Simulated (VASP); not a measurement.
# O (Pm-3m) in VASP: notebook

Runs on O. Level: PBE. Tasks: single point, relaxation of cell and atoms.

Everything below comes from runs of VASP 6.6.1. Logs are shortened: lines on timing, memory, paths and dates and some standing lists are left out, and cuts for length are marked.

### Step 1. The cell of the first run

It takes space group Pm-3m (No. 221, cubic). Conventional cell: a = 1.815 Å, b = 1.815 Å, c = 1.815 Å, α = 90.00°, β = 90.00°, γ = 90.00°. O (site symmetry m-3m) has 6 O at 1.82 Å within 2.4 Å.

### Step 2. Single point, PBE (5.98 Å³/atom)

INCAR reads:

```
ALGO = Normal
EDIFF = 1E-6
ENCUT = 600
GGA = PE
GGA_COMPAT = False
ISIF = 2
ISMEAR = -1
LASPH = True
LCHARG = True
LELF = True
LREAL = False
LVHAR = True
LWAVE = False
NBANDS = 9
NELM = 120
PREC = Accurate
SIGMA = 0.1
```

KPOINTS reads:

```
k-points
0
Gamma
  18 18 18
```

POSCAR reads:

```
O
1.0
    1.8152612948      0.0000000000      0.0000000000
    0.0000000000      1.8152612948      0.0000000000
    0.0000000000      0.0000000000      1.8152612948
O
1
Direct
    0.0000000000      0.0000000000      0.0000000000
```

Potentials or basis: VASP PAW PBE potentials, release 64 (O).

Launch:

```
$ cat potpaw_PBE.64/O/POTCAR > POTCAR
$ mpirun -np 1 vasp_std > vasp.out
```

OUTCAR:

```text
EDIFF = 1E-6
   ENCUT = 600
   GGA = PE
   ISIF = 2
   ISMEAR = -1
   LASPH = True
   LREAL = False
   NELM = 120
   PREC = Accurate

 ion  position               nearest neighbor table
   1  0.000  0.000  0.000-

  LATTYP: Found a simple cubic cell.
 ALAT       =     1.8152612948

  Lattice vectors:

 A1 = (   1.8152612948,   0.0000000000,   0.0000000000)
 A2 = (   0.0000000000,   1.8152612948,   0.0000000000)
 A3 = (   0.0000000000,   0.0000000000,   1.8152612948)

Analysis of symmetry for initial positions (statically):
=====================================================================
 Subroutine PRICEL returns:
 Original cell was already a primitive cell.

 Routine SETGRP: Setting up the symmetry group for a
 simple cubic supercell.

 Subroutine GETGRP returns: Found 48 space group operations
 (whereof 48 operations were pure point group operations)
 out of a pool of 48 trial point group operations.

The static configuration has the point symmetry O_h .

Analysis of symmetry for dynamics (positions and initial velocities):
=====================================================================
 Subroutine PRICEL returns:
 Original cell was already a primitive cell.

 Routine SETGRP: Setting up the symmetry group for a
 simple cubic supercell.

 Subroutine GETGRP returns: Found 48 space group operations
 (whereof 48 operations were pure point group operations)
 out of a pool of 48 trial point group operations.

The dynamic configuration has the point symmetry O_h .

 Subroutine INISYM returns: Found 48 space group operations
 (whereof 48 operations are pure point group operations),
 and found     1 'primitive' translations

----------------------------------------------------------------------------------------

                                     Primitive cell

  volume of cell :       5.9816

  direct lattice vectors                    reciprocal lattice vectors
     1.815261295  0.000000000  0.000000000     0.550884880  0.000000000  0.000000000
     0.000000000  1.815261295  0.000000000     0.000000000  0.550884880  0.000000000
     0.000000000  0.000000000  1.815261295     0.000000000  0.000000000  0.550884880

  length of vectors
     1.815261295  1.815261295  1.815261295     0.550884880  0.550884880  0.550884880

  position of ions in fractional coordinates (direct lattice)
     0.000000000  0.000000000  0.000000000

  ion indices of the primitive-cell ions
   primitive index   ion index
                 1           1

----------------------------------------------------------------------------------------

 KPOINTS: k-points

Automatic generation of k-mesh.
 Grid dimensions read from file:
 generate k-points for:   18   18   18

 Generating k-lattice:

  Cartesian coordinates                     Fractional coordinates (reciprocal lattice)
     0.030604716  0.000000000  0.000000000     0.055555556  0.000000000  0.000000000
     0.000000000  0.030604716  0.000000000     0.000000000  0.055555556  0.000000000
     0.000000000  0.000000000  0.030604716     0.000000000  0.000000000  0.055555556

  Length of vectors
     0.030604716  0.030604716  0.030604716

  Shift w.r.t. Gamma in fractional coordinates (k-lattice)
     0.000000000  0.000000000  0.000000000

 Subroutine IBZKPT returns following result:
 ===========================================

 Found    220 irreducible k-points:

 Following reciprocal coordinates:
            Coordinates               Weight
  0.000000  0.000000  0.000000      1.000000
  0.055556  0.000000  0.000000      6.000000
  0.111111  0.000000  0.000000      6.000000
  0.166667  0.000000  0.000000      6.000000
  0.222222  0.000000  0.000000      6.000000
  0.277778  0.000000  0.000000      6.000000
[... 16 lines left out ...]
  0.277778  0.111111  0.000000     24.000000
  0.333333  0.111111  0.000000     24.000000
 [... further k-points ...]
   k-points           NKPTS =    220   k-points in BZ     NKDIM =    220   number of bands    NBANDS=      9
   number of dos      NEDOS =    301   number of ions     NIONS =      1
   total plane-waves  NPLWV =   4096
   dimension x,y,z NGX =    16 NGY =   16 NGZ =   16
   dimension x,y,z NGXF=    32 NGYF=   32 NGZF=   32
   ions per type =               1
   NGX,Y,Z   is equivalent  to a cutoff of  14.65, 14.65, 14.65 a.u.
   NGXF,Y,Z  is equivalent  to a cutoff of  29.31, 29.31, 29.31 a.u.
 SYSTEM =  unknown system
   PREC   = accura    normal or accurate (medium, high low for compatibility)
   ISTART =      0    job   : 0-new  1-cont  2-samecut
   ICHARG =      2    charge: 1-file 2-atom 10-const
   ISPIN  =      1    spin polarized calculation?
   LNONCOLLINEAR =      F non collinear calculations
   LSORBIT =      F    spin-orbit coupling
   LASPH  =      T    aspherical Exc in radial PAW
   ENCUT  =  600.0 eV  44.10 Ry    6.64 a.u.   3.63  3.63  3.63*2*pi/ulx,y,z
   NELM   =    120;   NELMIN=  2; NELMDL= -5     # of ELM steps
   EDIFF  = 0.1E-05   stopping-criterion for ELM
   LREAL  =      F    real-space projection
   EDIFFG = 0.1E-04   stopping-criterion for IOM
   NSW    =      0    number of steps for IOM
   IBRION =     -1    ionic relax: 0-MD 1-quasi-New 2-CG
   NFREE  =      0    steps in history (QN), initial steepest desc. (CG)
   ISIF   =      2    stress and relaxation
   ISYM   =      2    0-nonsym 1-usesym 2-fastsym
   POTIM  = 0.5000    time-step for ionic-motion
   TEBEG  =    0.0;   TEEND  =   0.0 temperature during run
   PSTRESS=    0.0 pullay stress
   NELECT =       6.0000    total number of electrons
   NUPDOWN=      -1.0000    fix difference up-down
   EMIN   =  10.00;   EMAX   =-10.00  energy-range for DOS
   EFERMI =   0.00;   METHOD = LEGACY
   ISMEAR =    -1;   SIGMA  =   0.10  broadening in eV -4-tet -1-fermi 0-gaus
   EFERMI_NEDOS =   21; number of points for ismear=-14 and -15
   IALGO  =     38    algorithm
   IMIX   =      4    mixing-type and parameters
     AMIX     =   0.40;   BMIX     =  1.00
     AMIX_MAG =   1.60;   BMIX_MAG =  1.00
  volume/ion in A,a.u.               =       5.98        40.37
  Fermi-wavevector in a.u.,A,eV,Ry     =   1.638775  3.096836 36.539599  2.685585
  Thomas-Fermi vector in A             =   2.729692
   LORBIT       =      0    0 simple, 1 ext, 2 COOP (PROOUT), +10 PAW based schemes
   GGA     = PE    functional components
   LHFCALC =     F    Hartree Fock is set to
   AEXX    =    0.0000 exact exchange contribution
   IVDW    =     0    specifies the selected vdW correction
   LEPSILON=     F    determine dielectric tensor
   LRPA    =     F    only Hartree local field effects (RPA)
 non-spin polarized calculation
  energy-cutoff  :      600.00
  volume of cell :        5.98
 maximum number of plane-waves:       208
 NGX is ok and might be reduce to    16

 number of electron       5.9999997 magnetization

 Free energy of the ion-electron system (eV)
  ---------------------------------------------------
  ext. energy  EPLUGINS =         0.00000000
  ---------------------------------------------------
  free energy    TOTEN  =        -2.67793550 eV

  energy without entropy =       -2.66086975  energy(sigma->0) =       -2.66940262

 E-fermi :   7.1126     XC(G=0): -13.5592

 val. band max:        7.1085498937   @ k =   0.3889   0.1667   0.1111
 cond. band min:       7.1143803309   @ k =   0.3889   0.1667   0.1667
 fundamental gap:      0.0058304372
 Fermi energy:         7.1125520433

 k-point     1 :       0.0000    0.0000    0.0000
  band No.  band energies     occupation
      1     -19.1861      2.00000
      2       8.4352      0.00000
      3       8.4352      0.00000
      4       8.4352      0.00000
      5      26.8787      0.00000
      6      35.9552      0.00000
      7      35.9552      0.00000
      8      58.6944      0.00000
      9      58.6944      0.00000

 k-point     2 :       0.0556    0.0000    0.0000
  band No.  band energies     occupation
      1     -19.0852      2.00000
      2       7.9802      0.00034
      3       8.4767      0.00000
      4       8.4767      0.00000
      5      27.0165      0.00000
      6      36.0831      0.00000
      7      36.2927      0.00000
      8      58.3582      0.00000
      9      58.3621      0.00000

 k-point     3 :       0.1111    0.0000    0.0000
  band No.  band energies     occupation
      1     -18.7850      2.00000
      2       6.7326      1.95621
      3       8.5972      0.00000
      4       8.5972      0.00000
      5      27.3833      0.00000
      6      36.4650      0.00000
      7      37.1697      0.00000
      8      57.3905      0.00000
      9      57.3905      0.00000

 k-point     4 :       0.1667    0.0000    0.0000
  band No.  band energies     occupation
      1     -18.2927      2.00000
      2       4.9531      2.00000
      3       8.7850      0.00000
      4       8.7850      0.00000
      5      27.8983      0.00000
      6      37.0949      0.00000
      7      38.2258      0.00000
      8      55.9455      0.00000
      9      55.9455      0.00000
[... 205 lines left out ...]
 k-point    22 :       0.2222    0.1111    0.0000
  band No.  band energies     occupation
      1     -17.2304      2.00000
      2       3.1616      2.00000
      3       7.4675      0.05588
      4       9.1733      0.00000
      5      28.6343      0.00000
      6      38.4943      0.00000
      7      39.7237      0.00000
      8      51.7513      0.00000
      9      54.3503      0.00000

 k-point    23 :       0.2778    0.1111    0.0000
  band No.  band energies     occupation
      1     -16.4141      2.00000
      2       1.0719      2.00000
      3       7.7962      0.00214
      4       9.4277      0.00000
      5      29.0675      0.00000
      6      39.0700      0.00000
      7      40.2529      0.00000
      8      50.3555      0.00000
      9      52.8927      0.00000

 k-point    24 :       0.3333    0.1111    0.0000
  band No.  band energies     occupation
      1     -15.4974      2.00000
      2      -0.9232      2.00000
      3       8.1195      0.00008
      4       9.6742      0.00000
      5      29.4614      0.00000
      6      39.1199      0.00000
      7      41.0388      0.00000
      8      48.9660      0.00000
      9      51.5380      0.00000

 [... further k-points ...]

------------------------ aborting loop because EDIFF is reached ----------------------------------------

  FORCE on cell =-STRESS in cart. coord.  units (eV):
  Direction    XX          YY          ZZ          XY          YZ          ZX
  --------------------------------------------------------------------------------------
  -------------------------------------------------------------------------------------
  Total        3.4508186      3.4508186      3.4508186      0.0000000     -0.0000000      0.0000000
  in kB      924.3049288    924.3049288    924.3049288      0.0000000     -0.0000000      0.0000000
  external PRESSURE =     924.3049288 kB  Pullay stress =       0.0000000 kB

 VOLUME and BASIS-vectors are now :
 -----------------------------------------------------------------------------
  energy-cutoff  :      600.00
  volume of cell :        5.98
      direct lattice vectors                 reciprocal lattice vectors
     1.815261295  0.000000000  0.000000000     0.550884880  0.000000000  0.000000000
     0.000000000  1.815261295  0.000000000     0.000000000  0.550884880  0.000000000
     0.000000000  0.000000000  1.815261295     0.000000000  0.000000000  0.550884880

 POSITION                                       TOTAL-FORCE (eV/Angst)
 -----------------------------------------------------------------------------------
      0.00000      0.00000      0.00000         0.000000      0.000000      0.000000
 -----------------------------------------------------------------------------------
    total drift:                               -0.000000     -0.000000      0.000000

  FREE ENERGIE OF THE ION-ELECTRON SYSTEM (eV)
  ---------------------------------------------------
  free  energy   TOTEN  =        -2.6779355019 eV

  energy  without entropy=       -2.6608697457  energy(sigma->0) =       -2.66940262
```

It took 5.9 s on 1 thread of Intel Xeon 8481C, shared host; peak memory 0.12 GiB.

Results:

| Quantity | Value |
| --- | --- |
| Free energy | -2.6779 eV |
| Pressure | 92.4 GPa |
| Band gap on the k mesh | zero (bands 3 and 4 overlap by 8.01 eV) |

Levels at points of the mesh, in eV from the Fermi level:
| k point | band 1 | band 2 | band 3 | band 4 | band 5 | band 6 | band 7 | band 8 |
| --- | --- | --- | --- | --- | --- | --- | --- | --- |
| (0.00, 0.00, 0.00) | -26.30 | 1.32 | 1.32 | 1.32 | 19.77 | 28.84 | 28.84 | 51.58 |
| (0.50, 0.00, 0.00) | -21.01 | -11.83 | 2.82 | 2.82 | 24.20 | 30.72 | 36.03 | 41.91 |
| (0.50, 0.50, 0.00) | -16.23 | -8.04 | -8.04 | 4.04 | 12.48 | 36.05 | 36.05 | 40.74 |
| (0.50, 0.50, 0.50) | -11.85 | -5.19 | -5.19 | -5.19 | 21.29 | 21.29 | 21.29 | 26.99 |

Caveat: the cell stands under pressure.

[end of part 1 of 2]

The gap in the log of VASP goes by the Fermi energy; the results here count the filled bands.